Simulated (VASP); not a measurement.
# SnO2 (P4_2/mnm) in VASP: single point with PBE

Aim: the single point of SnO2 with PBE.

Program: VASP 6.6.1. These are calculated values, not measurements. Logs are shortened: lines on timing, memory, paths and dates and some standing lists are left out, and cuts for length are marked.

### 1 The cell of the first run

Symmetry: P4_2/mnm, No. 136, tetragonal system. Conventional cell: a = 4.827 Å, b = 4.827 Å, c = 3.238 Å, α = 90.00°, β = 90.00°, γ = 90.00°. Within 2.8 Å of Sn (site symmetry mmm) lie 6 O at 2.09 Å. O (site symmetry m2m) has 3 Sn at 2.09 Å and 1 O at 2.64 Å within 2.8 Å.

### 2 Single point, PBE

File INCAR:

```
  ALGO = Normal
  EDIFF = 1E-6
  ENCUT = 600
  GGA = PE
  GGA_COMPAT = F
  ISIF = 2
  ISMEAR = 0
  LASPH = T
  LCHARG = F
  LREAL = F
  LWAVE = F
  NBANDS = 35
  NELM = 120
  PREC = Accurate
  SIGMA = 0.02
```

File KPOINTS:

```
k-points
0
Gamma
  6 6 8
```

File POSCAR:

```
SnO2
1.0
    4.8274536156      0.0000000000      0.0000000000
    0.0000000000      4.8274536156      0.0000000000
    0.0000000000      0.0000000000      3.2379290812
Sn O
2 4
Direct
    0.0000000000      0.0000000000      0.0000000000
    0.5000000000      0.5000000000      0.5000000000
    0.3065971732      0.3065971732      0.0000000000
    0.6934028268      0.6934028268      0.0000000000
    0.1934028268      0.8065971732      0.5000000000
    0.8065971732      0.1934028268      0.5000000000
```

Potentials or basis: VASP PAW PBE potentials, release 64 (Sn_d, O).

Run with:

```console
$ cat potpaw_PBE.64/Sn_d/POTCAR potpaw_PBE.64/O/POTCAR > POTCAR
$ mpirun -np 1 vasp_std > vasp.out
```

OUTCAR:

```text
EDIFF = 1E-6
   ENCUT = 600
   GGA = PE
   ISIF = 2
   ISMEAR = 0
   LASPH = T
   LREAL = F
   NELM = 120
   PREC = Accurate

 ion  position               nearest neighbor table
   1  0.000  0.000  0.000-   5 2.09   6 2.09   5 2.09   6 2.09   3 2.09   4 2.09
   2  0.500  0.500  0.500-   3 2.09   4 2.09   3 2.09   4 2.09   5 2.09   6 2.09
   3  0.307  0.307  0.000-   2 2.09   2 2.09   1 2.09
   4  0.693  0.693  0.000-   2 2.09   2 2.09   1 2.09
   5  0.193  0.807  0.500-   1 2.09   1 2.09   2 2.09
   6  0.807  0.193  0.500-   1 2.09   1 2.09   2 2.09

  LATTYP: Found a simple tetragonal cell.
 ALAT       =     4.8274536156
 C/A-ratio  =     0.6707323030

  Lattice vectors:

 A1 = (   4.8274536156,   0.0000000000,   0.0000000000)
 A2 = (   0.0000000000,   4.8274536156,   0.0000000000)
 A3 = (   0.0000000000,   0.0000000000,   3.2379290812)

Analysis of symmetry for initial positions (statically):
=====================================================================
 Subroutine PRICEL returns:
 Original cell was already a primitive cell.

 Routine SETGRP: Setting up the symmetry group for a
 simple tetragonal supercell.

 Subroutine GETGRP returns: Found 16 space group operations
 (whereof  8 operations were pure point group operations)
 out of a pool of 16 trial point group operations.

The static configuration has the point symmetry D_2h.
 The point group associated with its full space group is D_4h.

Analysis of symmetry for dynamics (positions and initial velocities):
=====================================================================
 Subroutine PRICEL returns:
 Original cell was already a primitive cell.

 Routine SETGRP: Setting up the symmetry group for a
 simple tetragonal supercell.

 Subroutine GETGRP returns: Found 16 space group operations
 (whereof  8 operations were pure point group operations)
 out of a pool of 16 trial point group operations.

The dynamic configuration has the point symmetry D_2h.
 The point group associated with its full space group is D_4h.

 Subroutine INISYM returns: Found 16 space group operations
 (whereof  8 operations are pure point group operations),
 and found     1 'primitive' translations

----------------------------------------------------------------------------------------

                                     Primitive cell

  volume of cell :      75.4577

  direct lattice vectors                    reciprocal lattice vectors
     4.827453616  0.000000000  0.000000000     0.207148547  0.000000000  0.000000000
     0.000000000  4.827453616  0.000000000     0.000000000  0.207148547  0.000000000
     0.000000000  0.000000000  3.237929081     0.000000000  0.000000000  0.308839377

  length of vectors
     4.827453616  4.827453616  3.237929081     0.207148547  0.207148547  0.308839377

  position of ions in fractional coordinates (direct lattice)
     0.000000000  0.000000000  0.000000000
     0.500000000  0.500000000  0.500000000
     0.306597173  0.306597173  0.000000000
     0.693402827  0.693402827  0.000000000
     0.193402827  0.806597173  0.500000000
     0.806597173  0.193402827  0.500000000

  ion indices of the primitive-cell ions
   primitive index   ion index
                 1           1
                 2           2
                 3           3
                 4           4
                 5           5
                 6           6

----------------------------------------------------------------------------------------

 KPOINTS: k-points

Automatic generation of k-mesh.
 Grid dimensions read from file:
 generate k-points for:    6    6    8

 Generating k-lattice:

  Cartesian coordinates                     Fractional coordinates (reciprocal lattice)
     0.034524758  0.000000000  0.000000000     0.166666667  0.000000000  0.000000000
     0.000000000  0.034524758  0.000000000     0.000000000  0.166666667  0.000000000
     0.000000000  0.000000000  0.038604922     0.000000000  0.000000000  0.125000000

  Length of vectors
     0.034524758  0.034524758  0.038604922

  Shift w.r.t. Gamma in fractional coordinates (k-lattice)
     0.000000000  0.000000000  0.000000000

 Subroutine IBZKPT returns following result:
 ===========================================

 Found     50 irreducible k-points:

 Following reciprocal coordinates:
            Coordinates               Weight
  0.000000  0.000000  0.000000      1.000000
  0.166667  0.000000  0.000000      4.000000
  0.333333  0.000000  0.000000      4.000000
  0.500000  0.000000  0.000000      2.000000
  0.166667  0.166667  0.000000      4.000000
  0.333333  0.166667  0.000000      8.000000
[... 16 lines left out ...]
  0.333333  0.000000  0.250000      8.000000
  0.500000  0.000000  0.250000      4.000000
 [... further k-points ...]
   k-points           NKPTS =     50   k-points in BZ     NKDIM =     50   number of bands    NBANDS=     35
   number of dos      NEDOS =    301   number of ions     NIONS =      6
   total plane-waves  NPLWV =  44800
   dimension x,y,z NGX =    40 NGY =   40 NGZ =   28
   dimension x,y,z NGXF=    80 NGYF=   80 NGZF=   56
   ions per type =               2   4
   NGX,Y,Z   is equivalent  to a cutoff of  13.78, 13.78, 14.38 a.u.
   NGXF,Y,Z  is equivalent  to a cutoff of  27.55, 27.55, 28.75 a.u.
 SYSTEM =  unknown system
   PREC   = accura    normal or accurate (medium, high low for compatibility)
   ISTART =      0    job   : 0-new  1-cont  2-samecut
   ICHARG =      2    charge: 1-file 2-atom 10-const
   ISPIN  =      1    spin polarized calculation?
   LNONCOLLINEAR =      F non collinear calculations
   LSORBIT =      F    spin-orbit coupling
   LASPH  =      T    aspherical Exc in radial PAW
   ENCUT  =  600.0 eV  44.10 Ry    6.64 a.u.   9.64  9.64  6.47*2*pi/ulx,y,z
   NELM   =    120;   NELMIN=  2; NELMDL= -5     # of ELM steps
   EDIFF  = 0.1E-05   stopping-criterion for ELM
   LREAL  =      F    real-space projection
   EDIFFG = 0.1E-04   stopping-criterion for IOM
   NSW    =      0    number of steps for IOM
   IBRION =     -1    ionic relax: 0-MD 1-quasi-New 2-CG
   NFREE  =      0    steps in history (QN), initial steepest desc. (CG)
   ISIF   =      2    stress and relaxation
   ISYM   =      2    0-nonsym 1-usesym 2-fastsym
   POTIM  = 0.5000    time-step for ionic-motion
   TEBEG  =    0.0;   TEEND  =   0.0 temperature during run
   PSTRESS=    0.0 pullay stress
   NELECT =      52.0000    total number of electrons
   NUPDOWN=      -1.0000    fix difference up-down
   EMIN   =  10.00;   EMAX   =-10.00  energy-range for DOS
   EFERMI =   0.00;   METHOD = LEGACY
   ISMEAR =     0;   SIGMA  =   0.02  broadening in eV -4-tet -1-fermi 0-gaus
   EFERMI_NEDOS =   21; number of points for ismear=-14 and -15
   IALGO  =     38    algorithm
   IMIX   =      4    mixing-type and parameters
     AMIX     =   0.40;   BMIX     =  1.00
     AMIX_MAG =   1.60;   BMIX_MAG =  1.00
  volume/ion in A,a.u.               =      12.58        84.87
  Fermi-wavevector in a.u.,A,eV,Ry     =   1.446022  2.732584 28.449487  2.090978
  Thomas-Fermi vector in A             =   2.564137
   LORBIT       =      0    0 simple, 1 ext, 2 COOP (PROOUT), +10 PAW based schemes
   GGA     = PE    functional components
   LHFCALC =     F    Hartree Fock is set to
   AEXX    =    0.0000 exact exchange contribution
   IVDW    =     0    specifies the selected vdW correction
   LEPSILON=     F    determine dielectric tensor
   LRPA    =     F    only Hartree local field effects (RPA)
 non-spin polarized calculation
 Gauss-broadening in eV      SIGMA  =   0.02
  energy-cutoff  :      600.00
  volume of cell :       75.46
 maximum number of plane-waves:      2557
 NGX is ok and might be reduce to    40

 number of electron      52.0000001 magnetization

 Free energy of the ion-electron system (eV)
  ---------------------------------------------------
  ext. energy  EPLUGINS =         0.00000000
  ---------------------------------------------------
  free energy    TOTEN  =       -37.32022523 eV

  energy without entropy =      -37.32022523  energy(sigma->0) =      -37.32022523

 E-fermi :   5.6692     XC(G=0): -10.9760

 val. band max:        5.5300263293   @ k =   0.0000   0.0000   0.0000
 cond. band min:       6.2007099199   @ k =   0.0000   0.0000   0.0000
 fundamental gap:      0.6706835905
 Fermi energy:         5.6691712106

 k-point     1 :       0.0000    0.0000    0.0000
  band No.  band energies     occupation
      1     -15.5047      2.00000
      2     -14.8404      2.00000
      3     -14.6468      2.00000
      4     -14.6194      2.00000
      5     -14.6194      2.00000
      6     -14.5536      2.00000
[... 27 lines left out ...]
     34      17.0115      0.00000
     35      17.7681      0.00000

 k-point     2 :       0.1667    0.0000    0.0000
  band No.  band energies     occupation
      1     -15.4672      2.00000
      2     -14.8823      2.00000
      3     -14.6460      2.00000
      4     -14.6180      2.00000
      5     -14.6179      2.00000
      6     -14.5821      2.00000
[... 27 lines left out ...]
     34      17.1139      0.00000
     35      17.7868      0.00000

 k-point     3 :       0.3333    0.0000    0.0000
  band No.  band energies     occupation
      1     -15.3592      2.00000
      2     -15.0153      2.00000
      3     -14.6433      2.00000
      4     -14.6201      2.00000
      5     -14.6149      2.00000
      6     -14.6148      2.00000
[... 27 lines left out ...]
     34      17.4768      0.00000
     35      17.7686      0.00000

 k-point     4 :       0.5000    0.0000    0.0000
  band No.  band energies     occupation
      1     -15.1963      2.00000
      2     -15.1963      2.00000
      3     -14.6369      2.00000
      4     -14.6369      2.00000
      5     -14.6133      2.00000
      6     -14.6133      2.00000
[... 27 lines left out ...]
     34      17.5830      0.00000
     35      17.7268      0.00000

 k-point     5 :       0.1667    0.1667    0.0000
  band No.  band energies     occupation
      1     -15.4377      2.00000
      2     -14.9282      2.00000
      3     -14.6445      2.00000
      4     -14.6199      2.00000
      5     -14.6146      2.00000
      6     -14.5982      2.00000
[... 638 lines left out ...]
 k-point    22 :       0.1667    0.0000    0.2500
  band No.  band energies     occupation
      1     -15.2730      2.00000
      2     -15.0458      2.00000
      3     -14.9540      2.00000
      4     -14.6553      2.00000
      5     -14.5570      2.00000
      6     -14.5502      2.00000
[... 27 lines left out ...]
     34      17.1681      0.00000
     35      17.6056      0.00000

 k-point    23 :       0.3333    0.0000    0.2500
  band No.  band energies     occupation
      1     -15.2637      2.00000
      2     -15.1419      2.00000
      3     -14.8610      2.00000
      4     -14.6788      2.00000
      5     -14.5538      2.00000
      6     -14.5470      2.00000
[... 27 lines left out ...]
     34      17.4093      0.00000
     35      17.7551      0.00000

 k-point    24 :       0.5000    0.0000    0.2500
  band No.  band energies     occupation
      1     -15.2209      2.00000
      2     -15.2209      2.00000
      3     -14.7563      2.00000
      4     -14.7563      2.00000
      5     -14.5495      2.00000
      6     -14.5495      2.00000
[... 27 lines left out ...]
     34      17.5159      0.00000
     35      17.8005      0.00000

 [... further k-points ...]

------------------------ aborting loop because EDIFF is reached ----------------------------------------

  FORCE on cell =-STRESS in cart. coord.  units (eV):
  Direction    XX          YY          ZZ          XY          YZ          ZX
  --------------------------------------------------------------------------------------
  -------------------------------------------------------------------------------------
  Total        0.1661936      0.1661936      0.3049418     -0.0000000      0.0000000      0.0000000
  in kB        3.5287542      3.5287542      6.4747637     -0.0000000      0.0000000      0.0000000
  external PRESSURE =       4.5107574 kB  Pullay stress =       0.0000000 kB

 VOLUME and BASIS-vectors are now :
 -----------------------------------------------------------------------------
  energy-cutoff  :      600.00
  volume of cell :       75.46
      direct lattice vectors                 reciprocal lattice vectors
     4.827453616  0.000000000  0.000000000     0.207148547  0.000000000  0.000000000
     0.000000000  4.827453616  0.000000000     0.000000000  0.207148547  0.000000000
     0.000000000  0.000000000  3.237929081     0.000000000  0.000000000  0.308839377

 POSITION                                       TOTAL-FORCE (eV/Angst)
 -----------------------------------------------------------------------------------
      0.00000      0.00000      0.00000         0.000000      0.000000      0.000000
      2.41373      2.41373      1.61896         0.000000      0.000000      0.000000
      1.48008      1.48008      0.00000        -0.013499     -0.013499      0.000000
      3.34737      3.34737      0.00000         0.013499      0.013499     -0.000000
      0.93364      3.89381      1.61896         0.013499     -0.013499      0.000000
      3.89381      0.93364      1.61896        -0.013499      0.013499     -0.000000
 -----------------------------------------------------------------------------------
    total drift:                                0.000000      0.000000     -0.000000

  FREE ENERGIE OF THE ION-ELECTRON SYSTEM (eV)
  ---------------------------------------------------
  free  energy   TOTEN  =       -37.3202252338 eV

  energy  without entropy=      -37.3202252338  energy(sigma->0) =      -37.32022523
```

Run time: 2 min. Hardware: 1 thread of Intel Xeon 8481C, shared host; peak memory 0.28 GiB.

What came out:

| Item | Value |
| --- | --- |
| Free energy | -37.3202 eV |
| Pressure | 0.5 GPa |
| Largest force | 0.019 eV/Å |
| Band gap on the k mesh | 0.67 eV |

Forces on the atoms (eV/Å):
```
Sn   0.000  0.000  0.000
Sn   0.000  0.000  0.000
O   -0.013 -0.013  0.000
O    0.013  0.013  0.000
O    0.013 -0.013  0.000
O   -0.013  0.013  0.000
```

Caveat: semilocal functionals underestimate gaps, and a narrow one can read as zero; spin-orbit coupling is left out, which moves the levels of the heavy elements.
